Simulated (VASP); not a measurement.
# ZrC (Fm-3m) in VASP: a series of runs

Runs on ZrC. Level: r2SCAN. Tasks: single point, relaxation of cell and atoms.

All numbers are computed with VASP 6.6.1; they aren't measurements. Logs are shortened: lines on timing, memory, paths and dates and some standing lists are left out, and cuts for length are marked.

**1. The cell of the first run**

It takes space group Fm-3m (No. 225, cubic). The conventional cell has a = 4.711 Å, b = 4.711 Å, c = 4.711 Å, α = 90.00°, β = 90.00°, γ = 90.00°. Within 3.1 Å of Zr (site symmetry m-3m) lie 6 C at 2.36 Å. C (site symmetry m-3m) has 6 Zr at 2.36 Å within 3.1 Å.

**2. Single point, r2SCAN**

Input file POSCAR:

```
ZrC
1.0
    0.0000000000      2.3555050025      2.3555050025
    2.3555050025      0.0000000000      2.3555050025
    2.3555050025      2.3555050025      0.0000000000
Zr C
1 1
Direct
    0.0000000000      0.0000000000      0.0000000000
    0.5000000000      0.5000000000      0.5000000000
```

Input file INCAR.step1:

```
SYSTEM = ZrC
PREC = Accurate
ENCUT = 660
ISMEAR = -1
SIGMA = 0.0504
LREAL = .False.
LASPH = .True.
NELM = 120
NBANDS = 15
GGA = PE
ALGO = Normal
EDIFF = 1E-5
LWAVE = .True.
LCHARG = .False.
GGA_COMPAT = .False.
```

Input file INCAR.step2:

```
SYSTEM = ZrC
PREC = Accurate
ENCUT = 660
EDIFF = 1E-6
ISMEAR = -1
SIGMA = 0.0504
LREAL = .False.
LASPH = .True.
NELM = 120
ALGO = Normal
ISIF = 2
LWAVE = .False.
LCHARG = .False.
METAGGA = R2SCAN
LMIXTAU = .True.
NBANDS = 15
ISTART = 1
GGA_COMPAT = .False.
```

Input file KPOINTS:

```
regular mesh
0
Gamma
  7 7 7
  0 0 0
```

Potentials or basis: VASP PAW PBE potentials, release 64 (Zr_sv, C).

Command:

```console
cat potpaw_PBE.64/Zr_sv/POTCAR potpaw_PBE.64/C/POTCAR > POTCAR
cp INCAR.step1 INCAR
mpirun -np 1 vasp_std > vasp.out
cp INCAR.step2 INCAR
mpirun -np 1 vasp_std > vasp.out
```

OUTCAR:

```text
SYSTEM = ZrC
   PREC = Accurate
   ENCUT = 660
   EDIFF = 1E-6
   ISMEAR = -1
   LREAL = .False.
   LASPH = .True.
   NELM = 120
   ISIF = 2
   METAGGA = R2SCAN
   ISTART = 1

 ion  position               nearest neighbor table
   1  0.000  0.000  0.000-   2 2.36   2 2.36   2 2.36   2 2.36   2 2.36   2 2.36
   2  0.500  0.500  0.500-   1 2.36   1 2.36   1 2.36   1 2.36   1 2.36   1 2.36

  LATTYP: Found a face centered cubic cell.
 ALAT       =     4.7110100050

  Lattice vectors:

 A1 = (   0.0000000000,   2.3555050025,   2.3555050025)
 A2 = (   2.3555050025,   0.0000000000,   2.3555050025)
 A3 = (   2.3555050025,   2.3555050025,   0.0000000000)

Analysis of symmetry for initial positions (statically):
=====================================================================
 Subroutine PRICEL returns:
 Original cell was already a primitive cell.

 Routine SETGRP: Setting up the symmetry group for a
 face centered cubic supercell.

 Subroutine GETGRP returns: Found 48 space group operations
 (whereof 48 operations were pure point group operations)
 out of a pool of 48 trial point group operations.

The static configuration has the point symmetry O_h .

Analysis of symmetry for dynamics (positions and initial velocities):
=====================================================================
 Subroutine PRICEL returns:
 Original cell was already a primitive cell.

 Routine SETGRP: Setting up the symmetry group for a
 face centered cubic supercell.

 Subroutine GETGRP returns: Found 48 space group operations
 (whereof 48 operations were pure point group operations)
 out of a pool of 48 trial point group operations.

The dynamic configuration has the point symmetry O_h .

 Subroutine INISYM returns: Found 48 space group operations
 (whereof 48 operations are pure point group operations),
 and found     1 'primitive' translations

----------------------------------------------------------------------------------------

                                     Primitive cell

  volume of cell :      26.1386

  direct lattice vectors                    reciprocal lattice vectors
     0.000000000  2.355505003  2.355505003    -0.212268706  0.212268706  0.212268706
     2.355505003  0.000000000  2.355505003     0.212268706 -0.212268706  0.212268706
     2.355505003  2.355505003  0.000000000     0.212268706  0.212268706 -0.212268706

  length of vectors
     3.331187121  3.331187121  3.331187121     0.367660184  0.367660184  0.367660184

  position of ions in fractional coordinates (direct lattice)
     0.000000000  0.000000000  0.000000000
     0.500000000  0.500000000  0.500000000

  ion indices of the primitive-cell ions
   primitive index   ion index
                 1           1
                 2           2

----------------------------------------------------------------------------------------

 KPOINTS: regular mesh

Automatic generation of k-mesh.
 Grid dimensions read from file:
 generate k-points for:    7    7    7

 Generating k-lattice:

  Cartesian coordinates                     Fractional coordinates (reciprocal lattice)
    -0.030324101  0.030324101  0.030324101     0.142857143  0.000000000  0.000000000
     0.030324101 -0.030324101  0.030324101     0.000000000  0.142857143  0.000000000
     0.030324101  0.030324101 -0.030324101     0.000000000  0.000000000  0.142857143

  Length of vectors
     0.052522883  0.052522883  0.052522883

  Shift w.r.t. Gamma in fractional coordinates (k-lattice)
     0.000000000  0.000000000  0.000000000

 Subroutine IBZKPT returns following result:
 ===========================================

 Found     20 irreducible k-points:

 Following reciprocal coordinates:
            Coordinates               Weight
  0.000000  0.000000  0.000000      1.000000
  0.142857  0.000000  0.000000      8.000000
  0.285714  0.000000  0.000000      8.000000
  0.428571  0.000000  0.000000      8.000000
  0.142857  0.142857  0.000000      6.000000
  0.285714  0.142857  0.000000     24.000000
[... 12 lines left out ...]
 -0.428571  0.428571  0.142857     24.000000
 -0.285714  0.428571  0.142857     24.000000
   k-points           NKPTS =     20   k-points in BZ     NKDIM =     20   number of bands    NBANDS=     15
   number of dos      NEDOS =    301   number of ions     NIONS =      2
   total plane-waves  NPLWV =  21952
   dimension x,y,z NGX =    28 NGY =   28 NGZ =   28
   dimension x,y,z NGXF=    56 NGYF=   56 NGZF=   56
   ions per type =               1   1
   NGX,Y,Z   is equivalent  to a cutoff of  13.97, 13.97, 13.97 a.u.
   NGXF,Y,Z  is equivalent  to a cutoff of  27.95, 27.95, 27.95 a.u.
 SYSTEM =  ZrC
   PREC   = accura    normal or accurate (medium, high low for compatibility)
   ISTART =      1    job   : 0-new  1-cont  2-samecut
   ICHARG =      0    charge: 1-file 2-atom 10-const
   ISPIN  =      1    spin polarized calculation?
   LNONCOLLINEAR =      F non collinear calculations
   LSORBIT =      F    spin-orbit coupling
   LASPH  =      T    aspherical Exc in radial PAW
   ENCUT  =  660.0 eV  48.51 Ry    6.96 a.u.   6.98  6.98  6.98*2*pi/ulx,y,z
   NELM   =    120;   NELMIN=  2; NELMDL=  0     # of ELM steps
   EDIFF  = 0.1E-05   stopping-criterion for ELM
   LREAL  =      F    real-space projection
   EDIFFG = 0.1E-04   stopping-criterion for IOM
   NSW    =      0    number of steps for IOM
   IBRION =     -1    ionic relax: 0-MD 1-quasi-New 2-CG
   NFREE  =      0    steps in history (QN), initial steepest desc. (CG)
   ISIF   =      2    stress and relaxation
   ISYM   =      2    0-nonsym 1-usesym 2-fastsym
   POTIM  = 0.5000    time-step for ionic-motion
   TEBEG  =    0.0;   TEEND  =   0.0 temperature during run
   PSTRESS=    0.0 pullay stress
   NELECT =      16.0000    total number of electrons
   NUPDOWN=      -1.0000    fix difference up-down
   EMIN   =  10.00;   EMAX   =-10.00  energy-range for DOS
   EFERMI =   0.00;   METHOD = LEGACY
   ISMEAR =    -1;   SIGMA  =   0.05  broadening in eV -4-tet -1-fermi 0-gaus
   EFERMI_NEDOS =   21; number of points for ismear=-14 and -15
   IALGO  =     38    algorithm
   IMIX   =      4    mixing-type and parameters
     AMIX     =   0.40;   BMIX     =  1.00
     AMIX_MAG =   1.60;   BMIX_MAG =  1.00
  volume/ion in A,a.u.               =      13.07        88.20
  Fermi-wavevector in a.u.,A,eV,Ry     =   1.390019  2.626755 26.288542  1.932153
  Thomas-Fermi vector in A             =   2.513994
   LORBIT       =      0    0 simple, 1 ext, 2 COOP (PROOUT), +10 PAW based schemes
   METAGGA = R2SCAN    functional components
   LHFCALC =     F    Hartree Fock is set to
   AEXX    =    0.0000 exact exchange contribution
   IVDW    =     0    specifies the selected vdW correction
   LEPSILON=     F    determine dielectric tensor
   LRPA    =     F    only Hartree local field effects (RPA)
 non-spin polarized calculation
  energy-cutoff  :      660.00
  volume of cell :       26.14
 maximum number of plane-waves:      1014
   NGX = 13   NGY = 13   NGZ = 13

 number of electron      16.0000000 magnetization

 Free energy of the ion-electron system (eV)
  ---------------------------------------------------
  ext. energy  EPLUGINS =         0.00000000
  ---------------------------------------------------
  free energy    TOTEN  =       -34.72224082 eV

  energy without entropy =      -34.71778587  energy(sigma->0) =      -34.72001334

 E-fermi :   9.4894     XC(G=0): -12.9044

 val. band max:        9.4317829253   @ k =   0.1429   0.1429   0.0000
 cond. band min:       9.4905739126   @ k =   0.4286   0.4286   0.0000
 fundamental gap:      0.0587909873
 Fermi energy:         9.4893948866

 k-point     1 :       0.0000    0.0000    0.0000
  band No.  band energies     occupation
      1     -40.2807      2.00000
      2     -17.2871      2.00000
      3     -17.2871      2.00000
      4     -17.2871      2.00000
      5      -2.4426      2.00000
      6      10.4926      0.00000
      7      10.4926      0.00000
      8      10.4926      0.00000
      9      10.8823      0.00000
     10      10.8823      0.00000
     11      10.8823      0.00000
     12      12.5158      0.00000
     13      12.5158      0.00000
     14      17.4409      0.00000
     15      20.6945      0.00000

 k-point     2 :       0.1429    0.0000    0.0000
  band No.  band energies     occupation
      1     -40.2614      2.00000
      2     -17.4607      2.00000
      3     -17.3015      2.00000
      4     -17.3015      2.00000
      5      -1.9861      2.00000
      6       8.5117      2.00000
      7       8.9164      1.99998
      8       8.9164      1.99998
      9      11.4875      0.00000
     10      11.4875      0.00000
     11      11.9268      0.00000
     12      14.4672      0.00000
     13      14.4672      0.00000
     14      18.3618      0.00000
     15      21.8660      0.00000

 k-point     3 :       0.2857    0.0000    0.0000
  band No.  band energies     occupation
      1     -40.2177      2.00000
      2     -17.8316      2.00000
      3     -17.3335      2.00000
      4     -17.3335      2.00000
      5      -0.8395      2.00000
      6       6.1825      2.00000
      7       7.3902      2.00000
      8       7.3902      2.00000
      9      12.7321      0.00000
     10      12.7321      0.00000
     11      12.8830      0.00000
     12      17.3712      0.00000
     13      17.3712      0.00000
     14      19.2647      0.00000
     15      23.6821      0.00000

 k-point     4 :       0.4286    0.0000    0.0000
  band No.  band energies     occupation
      1     -40.1823      2.00000
      2     -18.1125      2.00000
      3     -17.3589      2.00000
      4     -17.3589      2.00000
      5       0.3875      2.00000
      6       4.4294      2.00000
      7       6.5870      2.00000
      8       6.5870      2.00000
      9      14.0943      0.00000
     10      14.0943      0.00000
     11      14.5188      0.00000
     12      17.3777      0.00000
     13      19.7292      0.00000
     14      19.7292      0.00000
     15      23.7037      0.00000
[... 235 lines left out ...]
 k-point    18 :      -0.4286    0.2857    0.1429
  band No.  band energies     occupation
      1     -40.1602      2.00000
      2     -17.9638      2.00000
      3     -17.6227      2.00000
      4     -17.4502      2.00000
      5      -0.2310      2.00000
      6       5.4904      2.00000
      7       6.9924      2.00000
      8       7.2343      2.00000
      9      12.5081      0.00000
     10      14.1078      0.00000
     11      15.1253      0.00000
     12      17.0075      0.00000
     13      18.7503      0.00000
     14      20.9795      0.00000
     15      24.0249      0.00000

 k-point    19 :      -0.4286    0.4286    0.1429
  band No.  band energies     occupation
      1     -40.1486      2.00000
      2     -17.9323      2.00000
      3     -17.6409      2.00000
      4     -17.5555      2.00000
      5      -0.8221      2.00000
      6       6.7582      2.00000
      7       7.3944      2.00000
      8       7.7859      2.00000
      9      11.1401      0.00000
     10      14.7691      0.00000
     11      15.4983      0.00000
     12      15.7162      0.00000
     13      17.9633      0.00000
     14      21.9190      0.00000
     15      22.9796      0.00000

 k-point    20 :      -0.2857    0.4286    0.1429
  band No.  band energies     occupation
      1     -40.1456      2.00000
      2     -17.8274      2.00000
      3     -17.8011      2.00000
      4     -17.5372      2.00000
      5      -0.5406      2.00000
      6       6.3654      2.00000
      7       7.1297      2.00000
      8       7.3734      2.00000
      9      12.4404      0.00000
     10      13.7181      0.00000
     11      15.4385      0.00000
     12      17.0247      0.00000
     13      17.3292      0.00000
     14      23.1165      0.00000
     15      23.4524      0.00000

------------------------ aborting loop because EDIFF is reached ----------------------------------------

  FORCE on cell =-STRESS in cart. coord.  units (eV):
  Direction    XX          YY          ZZ          XY          YZ          ZX
  --------------------------------------------------------------------------------------
  -------------------------------------------------------------------------------------
  Total        0.0234707      0.0234707      0.0234707      0.0000000     -0.0000000      0.0000000
  in kB        1.4386462      1.4386462      1.4386462      0.0000000     -0.0000000      0.0000000
  external PRESSURE =       1.4386462 kB  Pullay stress =       0.0000000 kB

 VOLUME and BASIS-vectors are now :
 -----------------------------------------------------------------------------
  energy-cutoff  :      660.00
  volume of cell :       26.14
      direct lattice vectors                 reciprocal lattice vectors
     0.000000000  2.355505003  2.355505003    -0.212268706  0.212268706  0.212268706
     2.355505003  0.000000000  2.355505003     0.212268706 -0.212268706  0.212268706
     2.355505003  2.355505003  0.000000000     0.212268706  0.212268706 -0.212268706

 POSITION                                       TOTAL-FORCE (eV/Angst)
 -----------------------------------------------------------------------------------
      0.00000      0.00000      0.00000         0.000000      0.000000      0.000000
      2.35551      2.35551      2.35551        -0.000000     -0.000000     -0.000000
 -----------------------------------------------------------------------------------
    total drift:                                0.000000      0.000000      0.000000

  FREE ENERGIE OF THE ION-ELECTRON SYSTEM (eV)
  ---------------------------------------------------
  free  energy   TOTEN  =       -34.7222408162 eV

  energy  without entropy=      -34.7177858730  energy(sigma->0) =      -34.72001334
```

It took 1.7 min on 1 thread of Intel Xeon 8481C, shared host; peak memory 0.17 GiB.

Results:

| Quantity | Value |
| --- | --- |
| Free energy | -34.7222 eV |
| Pressure | 0.1 GPa |
| Band gap on the k mesh | zero (bands 8 and 9 overlap by 1.31 eV) |

Caveat: the PAW data sets were made with another functional, which shifts forces and pressure a little.

**3. Relaxation of cell and atoms, r2SCAN**

This run uses another cell than the first one, of 9.81 Å³/atom.

Input file POSCAR:

```
ZrC
1.0
    0.0000000000      2.1409510000      2.1409510000
    2.1409510000      0.0000000000      2.1409510000
    2.1409510000      2.1409510000      0.0000000000
Zr C
1 1
Direct
    0.0000000000      0.0000000000      0.0000000000
    0.5000000000      0.5000000000      0.5000000000
```

Input file INCAR.step1:

```
ALGO = Normal ; EDIFF = 1E-5
EDIFFG = -0.005 ; ENCUT = 660
GGA = PE ; GGA_COMPAT = False
IBRION = 2 ; ISIF = 3
ISMEAR = -1 ; LASPH = True
LCHARG = False ; LREAL = False
LWAVE = True ; NELM = 120
NELMIN = 4 ; NSW = 100
PREC = Accurate ; SIGMA = 0.0504
```

Input file INCAR.step2:

```
ALGO = Normal ; EDIFF = 1E-7
EDIFFG = -0.01 ; ENCUT = 660
GGA_COMPAT = False ; IBRION = 2
ISIF = 3 ; ISMEAR = -1
ISTART = 1 ; LASPH = True
LCHARG = False ; LMIXTAU = True
LREAL = False ; LWAVE = False
METAGGA = R2SCAN ; NELM = 120
NELMIN = 4 ; NSW = 60
PREC = Accurate ; SIGMA = 0.0504
```

Input file KPOINTS:

```
k-points
0
Gamma
  7 7 7
```

Potentials or basis: VASP PAW PBE potentials, release 64 (Zr_sv, C).

Command:

```console
cat potpaw_PBE.64/Zr_sv/POTCAR potpaw_PBE.64/C/POTCAR > POTCAR
cp INCAR.step1 INCAR
mpirun -np 1 vasp_std > vasp.out
cp INCAR.step2 INCAR
mpirun -np 1 vasp_std > vasp.out
```

It took 8.1 min on 1 thread of Intel Xeon 8481C, shared host; peak memory 0.18 GiB.

Results (log left out):

| Property | Result |
| --- | --- |
| Free energy | -34.7162 eV |
| Relaxed volume | 13.08 Å³/atom |
| Relaxed cell | a = 3.332 Å, b = 3.332 Å, c = 3.332 Å, α = 60.00°, β = 60.00°, γ = 60.00° |
| Space group after relaxing (to 0.1 Å) | Fm-3m (No. 225) |
| Pressure after relaxing | 0.1 GPa |
| Band gap on the k mesh | zero (bands 8 and 9 overlap by 1.31 eV) |

Final structure:
```xyz
2
Lattice="0.0000 2.3560 2.3560 2.3560 0.0000 2.3560 2.3560 2.3560 0.0000" Properties=species:S:1:pos:R:3 pbc="T T T"
Zr    0.0000    0.0000    0.0000
C     2.3560    2.3560    2.3560
```

Levels at points of the mesh, in eV from the Fermi level:
| k point | band 4 | band 5 | band 6 | band 7 | band 8 | band 9 | band 10 | band 11 | band 12 |
| --- | --- | --- | --- | --- | --- | --- | --- | --- | --- |
| (0.00, 0.00, 0.00) | -26.78 | -11.93 | 1.00 | 1.00 | 1.00 | 1.39 | 1.39 | 1.39 | 3.02 |

Caveat: the k points lie up to 0.33 Å⁻¹ apart in the final cell, too coarse for converged energies and pressures of a metal; the volume moved by over 15 % at a fixed basis, so the end points are rough; the PAW data sets were made with another functional, which shifts forces and pressure a little.

The gap in the log of VASP goes by the Fermi energy; the results here count the filled bands.